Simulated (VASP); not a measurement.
# AlN in VASP: notebook

AlN is run at these levels: r2SCAN, PBE; tasks: single point.

Program: VASP 6.6.1. These are calculated values, not measurements. Logs are shortened: lines on timing, memory, paths and dates and some standing lists are left out, and cuts for length are marked.

**1. The cell of the first run**

The typed cell holds 8 atoms: a = 3.130 Å, b = 3.130 Å, c = 10.035 Å, α = 90.00°, β = 90.00°, γ = 120.00°.

**2. Single point, r2SCAN**

POSCAR

```
AlN
1.0
    3.1297569654      0.0000000309      0.0000000000
   -1.5648785094      2.7104490242      0.0000000000
    0.0000000000      0.0000000000     10.0348065100
Al N
4 4
Direct
    0.6671048058      0.3329323771      0.2500123899
    0.3329323771      0.6671048058      0.5000123899
    0.6671048058      0.3329323771      0.7500123899
    0.3329323771      0.6671048058      0.0000123899
    0.6639230872      0.3360397299      0.4399876101
    0.3360397299      0.6639230872      0.1899876101
    0.6639230872      0.3360397299      0.9399876101
    0.3360397299      0.6639230872      0.6899876101
```

INCAR.step1

```
PREC     = Accurate       # precision mode
ENCUT    = 520            # plane-wave cutoff, eV
ISMEAR   = -1             # smearing method
SIGMA    = 0.01           # smearing width, eV
LREAL    = False          # projectors in reciprocal space
LASPH    = True           # aspherical terms in the spheres
NELM     = 80             # most SCF steps
NBANDS   = 26             # bands
GGA      = PE             # functional
ALGO     = Normal         # electronic algorithm
EDIFF    = 1E-4           # SCF threshold, eV
LWAVE    = True           # write WAVECAR
LCHARG   = False          # write CHGCAR
```

INCAR.step2

```
PREC     = Accurate       # precision mode
ENCUT    = 520            # plane-wave cutoff, eV
EDIFF    = 1E-7           # SCF threshold, eV
ISMEAR   = -1             # smearing method
SIGMA    = 0.01           # smearing width, eV
LREAL    = False          # projectors in reciprocal space
LASPH    = True           # aspherical terms in the spheres
NELM     = 80             # most SCF steps
ALGO     = Normal         # electronic algorithm
ISIF     = 2              # what is computed and relaxed
LWAVE    = False          # write WAVECAR
LCHARG   = False          # write CHGCAR
METAGGA  = R2SCAN         # meta-GGA
LMIXTAU  = True         
NBANDS   = 26             # bands
ISTART   = 1
```

KPOINTS

```
Automatic mesh
0
Gamma
  2 2 1
  0.25 0.25 0.25
```

Potentials or basis: VASP PAW PBE potentials, release 64 (Al, N).

Command:

```console
$ cat potpaw_PBE.64/Al/POTCAR potpaw_PBE.64/N/POTCAR > POTCAR
$ cp INCAR.step1 INCAR
$ mpirun -np 1 vasp_std > vasp.out
$ cp INCAR.step2 INCAR
$ mpirun -np 1 vasp_std > vasp.out
```

OUTCAR:

```text
PREC = Accurate
   ENCUT = 520
   EDIFF = 1E-7
   ISMEAR = -1
   LREAL = False
   LASPH = True
   NELM = 80
   ISIF = 2
   METAGGA = R2SCAN
   ISTART = 1

 ion  position               nearest neighbor table
   1  0.667  0.333  0.250-   6 1.89   5 1.91   6 1.91   6 1.91   4 3.09   2 3.09   2 3.09   4 3.09
                             4 3.09   2 3.09
   2  0.333  0.667  0.500-   5 1.89   8 1.91   5 1.91   5 1.91   1 3.09   3 3.09   3 3.09   1 3.09
                             3 3.09   1 3.09
   3  0.667  0.333  0.750-   8 1.89   7 1.91   8 1.91   8 1.91   4 3.09   2 3.09   2 3.09   4 3.09
                             4 3.09   2 3.09
   4  0.333  0.667  0.000-   7 1.89   6 1.91   7 1.91   7 1.91   1 3.09   3 3.09   3 3.09   1 3.09
                             3 3.09   1 3.09
   5  0.664  0.336  0.440-   2 1.89   1 1.91   2 1.91   2 1.91
   6  0.336  0.664  0.190-   1 1.89   4 1.91   1 1.91   1 1.91
   7  0.664  0.336  0.940-   4 1.89   3 1.91   4 1.91   4 1.91
   8  0.336  0.664  0.690-   3 1.89   2 1.91   3 1.91   3 1.91
[... 7 lines left out ...]
 A1 = (   3.1297569654,   0.0000000309,   0.0000000000)
 A2 = (  -1.5648785094,   2.7104490242,   0.0000000000)
 A3 = (   0.0000000000,   0.0000000000,  10.0348065100)

Analysis of symmetry for initial positions (statically):
=====================================================================
 Subroutine PRICEL returns following result:

  LATTYP: Found a hexagonal cell.
 ALAT       =     3.1297569654
 C/A-ratio  =     1.6031287127

  Lattice vectors:

 A1 = (   3.1297569654,   0.0000000309,   0.0000000000)
 A2 = (  -1.5648785094,   2.7104490242,   0.0000000000)
 A3 = (   0.0000000000,   0.0000000000,   5.0174032550)

   2 primitive cells build up your supercell.

 Routine SETGRP: Setting up the symmetry group for a
 hexagonal supercell.

 Subroutine GETGRP returns: Found  2 space group operations
 (whereof  1 operations were pure point group operations)
 out of a pool of 24 trial point group operations.

The static configuration has the point symmetry C_1 .
 The point group associated with its full space group is C_1h.

Analysis of symmetry for dynamics (positions and initial velocities):
=====================================================================
 Subroutine PRICEL returns following result:

  LATTYP: Found a hexagonal cell.
 ALAT       =     3.1297569654
 C/A-ratio  =     1.6031287127

  Lattice vectors:

 A1 = (   3.1297569654,   0.0000000309,   0.0000000000)
 A2 = (  -1.5648785094,   2.7104490242,   0.0000000000)
[... 109 lines left out ...]
   IBRION =     -1    ionic relax: 0-MD 1-quasi-New 2-CG
   NFREE  =      0    steps in history (QN), initial steepest desc. (CG)
   ISIF   =      2    stress and relaxation
   ISYM   =      2    0-nonsym 1-usesym 2-fastsym
   POTIM  = 0.5000    time-step for ionic-motion
   TEBEG  =    0.0;   TEEND  =   0.0 temperature during run
   PSTRESS=    0.0 pullay stress
   NELECT =      32.0000    total number of electrons
   NUPDOWN=      -1.0000    fix difference up-down
   EMIN   =  10.00;   EMAX   =-10.00  energy-range for DOS
   EFERMI =   0.00;   METHOD = LEGACY
   ISMEAR =    -1;   SIGMA  =   0.01  broadening in eV -4-tet -1-fermi 0-gaus
   EFERMI_NEDOS =   21; number of points for ismear=-14 and -15
   IALGO  =     38    algorithm
   IMIX   =      4    mixing-type and parameters
     AMIX     =   0.40;   BMIX     =  1.00
     AMIX_MAG =   1.60;   BMIX_MAG =  1.00
  volume/ion in A,a.u.               =      10.64        71.81
  Fermi-wavevector in a.u.,A,eV,Ry     =   1.181511  2.232733 18.993310  1.395969
  Thomas-Fermi vector in A             =   2.317783
   LORBIT       =      0    0 simple, 1 ext, 2 COOP (PROOUT), +10 PAW based schemes
   METAGGA = R2SCAN    functional components
   LHFCALC =     F    Hartree Fock is set to
   AEXX    =    0.0000 exact exchange contribution
   IVDW    =     0    specifies the selected vdW correction
   LEPSILON=     F    determine dielectric tensor
   LRPA    =     F    only Hartree local field effects (RPA)
 non-spin polarized calculation
  energy-cutoff  :      520.00
  volume of cell :       85.13
 maximum number of plane-waves:      2288
   NGX = 11   NGY = 11   NGZ = 37

 number of electron      31.9999997 magnetization

 Free energy of the ion-electron system (eV)
  ---------------------------------------------------
  ext. energy  EPLUGINS =         0.00000000
  ---------------------------------------------------
  free energy    TOTEN  =       -77.62794901 eV

  energy without entropy =      -77.62794901  energy(sigma->0) =      -77.62794901

 E-fermi :   5.5131     XC(G=0): -11.3314

 val. band max:        5.2857475304   @ k =  -0.1250  -0.1250   0.2500
 cond. band min:      11.6670716924   @ k =   0.3750   0.2500   0.2500
 fundamental gap:      6.3813241620
 Fermi energy:         5.5131406108

 k-point     1 :       0.1250    0.1250    0.2500
  band No.  band energies     occupation
      1      -9.5835      2.00000
      2      -9.1804      2.00000
      3      -8.5197      2.00000
      4      -7.9566      2.00000
      5       0.5177      2.00000
      6       1.3694      2.00000
[... 395 lines left out ...]
     25      17.7948      0.00000
     26      18.1335      0.00000

------------------------ aborting loop because EDIFF is reached ----------------------------------------

  FORCE on cell =-STRESS in cart. coord.  units (eV):
  Direction    XX          YY          ZZ          XY          YZ          ZX
  --------------------------------------------------------------------------------------
  -------------------------------------------------------------------------------------
  Total       -3.4565627     -3.9639932     -1.1667089     -0.4394477     -0.0017859     -0.0010311
  in kB      -65.0570180    -74.6075228    -21.9589826     -8.2709794     -0.0336135     -0.0194068
  external PRESSURE =     -53.8745078 kB  Pullay stress =       0.0000000 kB

 VOLUME and BASIS-vectors are now :
 -----------------------------------------------------------------------------
  energy-cutoff  :      520.00
  volume of cell :       85.13
      direct lattice vectors                 reciprocal lattice vectors
     3.129756965  0.000000031  0.000000000     0.319513625  0.184471282  0.000000000
    -1.564878509  2.710449024  0.000000000    -0.000000004  0.368942557  0.000000000
     0.000000000  0.000000000 10.034806510     0.000000000  0.000000000  0.099653142

 POSITION                                       TOTAL-FORCE (eV/Angst)
 -----------------------------------------------------------------------------------
      1.56688      0.90240      2.50883         0.114336     -0.067870      0.015637
     -0.00194      1.80815      5.01753        -0.115945      0.065083      0.015637
      1.56688      0.90240      7.52623         0.114336     -0.067870      0.015637
     -0.00194      1.80815      0.00012        -0.115945      0.065083      0.015637
      1.55206      0.91082      4.41519         0.185941     -0.105495     -0.015637
      0.01276      1.79953      1.90649        -0.184332      0.108282     -0.015637
      1.55206      0.91082      9.43259         0.185941     -0.105495     -0.015637
      0.01276      1.79953      6.92389        -0.184332      0.108282     -0.015637
 -----------------------------------------------------------------------------------
    total drift:                                0.000001      0.000001     -0.047698

  FREE ENERGIE OF THE ION-ELECTRON SYSTEM (eV)
  ---------------------------------------------------
  free  energy   TOTEN  =       -77.6279490143 eV

  energy  without entropy=      -77.6279490143  energy(sigma->0) =      -77.62794901
```

OUTCAR.step1:

```text
PREC = Accurate
   ENCUT = 520
   ISMEAR = -1
   LREAL = False
   LASPH = True
   NELM = 80
[... 656 lines left out ...]
      0.01276      1.79953      1.90649        -0.177587      0.104337     -0.010680
      1.55206      0.91082      9.43259         0.179153     -0.101626     -0.010680
      0.01276      1.79953      6.92389        -0.177587      0.104337     -0.010680
 -----------------------------------------------------------------------------------
    total drift:                                0.000009      0.000015      0.000968

  FREE ENERGIE OF THE ION-ELECTRON SYSTEM (eV)
  ---------------------------------------------------
  free  energy   TOTEN  =       -60.3281726703 eV

  energy  without entropy=      -60.3281726703  energy(sigma->0) =      -60.32817267
```

OSZICAR.step1:

```text
N       E                     dE             d eps       ncg     rms          rms(c)
DAV:   1     0.108153295324E+03    0.10815E+03   -0.14723E+04   728   0.111E+03
DAV:   2    -0.597742954014E+02   -0.16793E+03   -0.15786E+03   986   0.227E+02
DAV:   3    -0.692500511491E+02   -0.94758E+01   -0.94244E+01   990   0.549E+01
DAV:   4    -0.693334151674E+02   -0.83364E-01   -0.83326E-01   840   0.597E+00
DAV:   5    -0.693346318133E+02   -0.12166E-02   -0.12165E-02   972   0.710E-01    0.168E+01
DAV:   6    -0.603096665929E+02    0.90250E+01   -0.28959E+01   892   0.286E+01    0.590E+00
DAV:   7    -0.603547538955E+02   -0.45087E-01   -0.12331E+00   928   0.599E+00    0.409E+00
DAV:   8    -0.603329420025E+02    0.21812E-01   -0.11116E-01   840   0.240E+00    0.627E-01
DAV:   9    -0.603269893770E+02    0.59526E-02   -0.26497E-02   976   0.833E-01    0.297E-01
DAV:  10    -0.603282918515E+02   -0.13025E-02   -0.41887E-03   840   0.330E-01    0.140E-01
DAV:  11    -0.603281669040E+02    0.12495E-03   -0.40898E-04   816   0.112E-01    0.328E-02
DAV:  12    -0.603281726703E+02   -0.57663E-05   -0.14849E-05   446   0.274E-02
   1 F= -.60328173E+02 E0= -.60328173E+02  d E =-.248397E-13
```

Wall time 79 s (1 thread of Intel Xeon Platinum 8488C (Sapphire Rapids), shared host); peak memory 0.21 GiB.

What came out:

```
Free energy            : -77.6279 eV
Pressure               : -5.4 GPa
Largest force          : 0.214 eV/Å
Band gap on the k mesh : 6.38 eV
```

Forces in eV/Å, atoms in the order of the input:
```
Al   0.114 -0.068  0.016
Al  -0.116  0.065  0.016
Al   0.114 -0.068  0.016
Al  -0.116  0.065  0.016
N    0.186 -0.105 -0.016
N   -0.184  0.108 -0.016
N    0.186 -0.105 -0.016
N   -0.184  0.108 -0.016
```

Levels at points of the mesh, in eV from the valence-band top:
```tsv
k point	band 14	band 15	band 16	band 17	band 18	band 19
(0.12, 0.12, 0.25)	-0.46	-0.27	0.00	7.07	7.53	8.44
```

Caveat: the k points lie up to 0.58 Å⁻¹ apart; the PAW data sets were made with another functional, which shifts forces and pressure a little; a shifted mesh leaves out Γ, where band edges can lie. A k mesh can miss the band edges.

**3. Single point, PBE**

INCAR

```
PREC = Accurate
ENCUT = 520
EDIFF = 1E-6
ISMEAR = -1
SIGMA = 0.01
LREAL = Auto
LASPH = True
NELM = 80
ALGO = Normal
ISIF = 2
LWAVE = False
LCHARG = True
GGA = PE
LELF = True
LVHAR = True
NBANDS = 86
```

KPOINTS

```
Automatic mesh
0
Gamma
  1 1 1
  0.25 0.25 0.25
```

POSCAR

```
AlN
1.0
    6.2595139326      0.0000000578      0.0000000000
   -3.1297570163      5.4208980521      0.0000000000
    0.0000000000      0.0000000000     10.0348065068
Al N
16 16
Direct
    0.3337436841      0.1678417766      0.2509885908
    0.1666338558      0.3348353991      0.5009871754
    0.3337441176      0.1678235030      0.7509631538
    0.1666341996      0.3348487442      1.0009471263
    0.3337349118      0.6678576101      0.2509823198
    0.1666292658      0.8348557251      0.5009592647
    0.3337363286      0.6678380178      0.7509688342
    0.1666540094      0.8348385412      1.0009768363
    0.8337240089      0.1678334157      0.2509833410
    0.6666551186      0.3348606649      0.5009574171
    0.8337266418      0.1678273933      0.7509740879
    0.6666258843      0.3348210692      1.0009749241
    0.8337408492      0.6678559828      0.2509784306
    0.6666630607      0.8348533718      0.5009650149
    0.8337416526      0.6678357152      0.7509624403
    0.6666113801      0.8348493692      1.0009677749
    0.3321678024      0.1693074035      0.4408905942
    0.1681741897      0.3333308374      0.1908993744
    0.3321795398      0.1693208458      0.9408830748
    0.1681627793      0.3333122261      0.6909010108
    0.3321602060      0.6693212037      0.4408874179
    0.1681943299      0.8333354598      0.1909069194
    0.3321728275      0.6693248867      0.9408873303
    0.1681562922      0.8333235537      0.6908727404
    0.8321647546      0.1693153515      0.4408919026
    0.6681691964      0.3333183168      0.1909075442
    0.8321555776      0.1693146650      0.9408892262
    0.6681629061      0.3333246234      0.6908809453
    0.8321684398      0.6693196290      0.4408844473
    0.6681569428      0.8333299703      0.1909010049
    0.8321672450      0.6693178106      0.9408756254
    0.6681681067      0.8333139875      0.6908838856
```

Potentials or basis: VASP PAW PBE potentials, release 64 (Al, N).

Command:

```console
$ cat potpaw_PBE.64/Al/POTCAR potpaw_PBE.64/N/POTCAR > POTCAR
$ mpirun -np 1 vasp_std > vasp.out
```

Wall time 4.9 min (1 thread of Intel Xeon Platinum 8488C (Sapphire Rapids), shared host); peak memory 0.46 GiB.

The run converged. Its results:

* Free energy: -241.3165 eV
* Pressure: -0.6 GPa
* Largest force: 0.205 eV/Å
* Band gap on the k mesh: 5.74 eV

Forces on the atoms (eV/Å):
```
Al   0.111 -0.067  0.000
Al  -0.115  0.068  0.001
Al   0.112 -0.068  0.003
Al  -0.114  0.065  0.009
Al   0.115 -0.072  0.002
Al  -0.112  0.065  0.004
Al   0.113 -0.068  0.001
Al  -0.119  0.067  0.004
Al   0.116 -0.067  0.001
Al  -0.116  0.064  0.005
Al   0.113 -0.068  0.001
Al  -0.116  0.070  0.004
Al   0.114 -0.070  0.000
Al  -0.119  0.065  0.004
Al   0.113 -0.069  0.004
Al  -0.110  0.065  0.005
N    0.174 -0.099 -0.001
N   -0.174  0.103 -0.006
N    0.174 -0.103 -0.003
N   -0.174  0.104 -0.003
N    0.177 -0.102  0.000
N   -0.177  0.103 -0.006
N    0.175 -0.102 -0.004
N   -0.172  0.103 -0.001
N    0.176 -0.101 -0.002
N   -0.174  0.105 -0.005
N    0.176 -0.101 -0.004
N   -0.172  0.103 -0.003
N    0.175 -0.101 -0.003
N   -0.172  0.103 -0.005
N    0.175 -0.101  0.001
N   -0.174  0.104 -0.003
```

Stress tensor (GPa, compression positive):
```
-1.70 -0.83  0.00
-0.83 -2.67 -0.01
 0.00 -0.01  2.53
```

Levels at points of the mesh, in eV from the valence-band top:
| k point | band 60 | band 61 | band 62 | band 63 | band 64 | band 65 | band 66 | band 67 | band 68 | band 69 |
| --- | --- | --- | --- | --- | --- | --- | --- | --- | --- | --- |
| (0.25, 0.25, 0.25) | -0.45 | -0.37 | -0.37 | -0.26 | 0.00 | 5.79 | 6.35 | 6.49 | 6.49 | 6.72 |

Caveat: the k points lie up to 0.58 Å⁻¹ apart; a shifted mesh leaves out Γ, where band edges can lie.

**4. Single point, PBE**

INCAR

```
  ALGO = Normal
  EDIFF = 1E-6
  ENCUT = 520
  GGA = PE
  ISIF = 2
  ISMEAR = -1
  LASPH = True
  LCHARG = False
  LREAL = False
  LWAVE = False
  NBANDS = 16
  NELM = 60
  PREC = Accurate
  SIGMA = 0.01
```

KPOINTS

```
k-points
0
Gamma
  10 10 6
```

POSCAR

```
AlN
1.0
    3.1297569663      0.0000000289      0.0000000000
   -1.5648785082      2.7104490260      0.0000000000
    0.0000000000      0.0000000000      5.0174032534
Al N
2 2
Direct
    0.6666666667      0.3333333333      0.4992353735
    0.3333333333      0.6666666667      0.9992353735
    0.6666666667      0.3333333333      0.8807646265
    0.3333333333      0.6666666667      0.3807646265
```

Command:

```console
$ cat potpaw_PBE.64/Al/POTCAR potpaw_PBE.64/N/POTCAR > POTCAR
$ mpirun -np 1 vasp_std > vasp.out
```

It took 20 s on 1 thread of Intel Xeon Platinum 8488C (Sapphire Rapids), shared host; peak memory 0.17 GiB.

It converged, with:

- Free energy: -29.7805 eV
- Pressure: -0.2 GPa
- Band gap on the k mesh: 4.05 eV

Levels at points of the mesh, in eV from the valence-band top:
| k point | band 6 | band 7 | band 8 | band 9 | band 10 | band 11 |
| --- | --- | --- | --- | --- | --- | --- |
| (0.00, 0.00, 0.00) | -0.20 | -0.20 | 0.00 | 4.05 | 6.51 | 10.46 |
| (0.50, 0.00, 0.00) | -2.05 | -1.74 | -0.68 | 5.76 | 5.76 | 8.03 |
| (0.00, 0.00, 0.50) | -0.53 | -0.53 | -0.53 | 6.31 | 6.31 | 10.17 |
| (0.50, 0.00, 0.50) | -1.44 | -1.35 | -1.35 | 5.25 | 5.25 | 9.15 |

**5. Summary**

```tsv
level	cell	k mesh	gap on the mesh (eV)	pressure (GPa)	largest force (eV/Å)
r2SCAN	a = 3.130, b = 3.130, c = 10.035 Å, angles 90.0, 90.0, 120.0°, 8 atoms, atomic positions A	2 × 2 × 1, shifted	6.38	-5.4	0.21
PBE	a = 6.260, b = 6.260, c = 10.035 Å, angles 90.0, 90.0, 120.0°, 32 atoms, atomic positions B	1 × 1 × 1, shifted	5.74	-0.6	0.20
PBE	a = 3.130, b = 3.130, c = 5.017 Å, angles 90.0, 90.0, 120.0°, 4 atoms, atomic positions C	10 × 10 × 6	4.05	-0.2	-
```

Alike in all rows: task single point; potentials or basis VASP PAW PBE potentials, release 64 (Al, N); no spin polarisation; cutoff (eV) 520; smearing fermi-dirac 0.01 eV.

Caveats: some runs use coarse meshes; a shifted mesh leaves out Γ, where band edges can lie (at least some runs); the PAW data sets were made with another functional, which shifts forces and pressure a little (at least some runs).

Absolute energies hang on the potentials; compare differences alone.
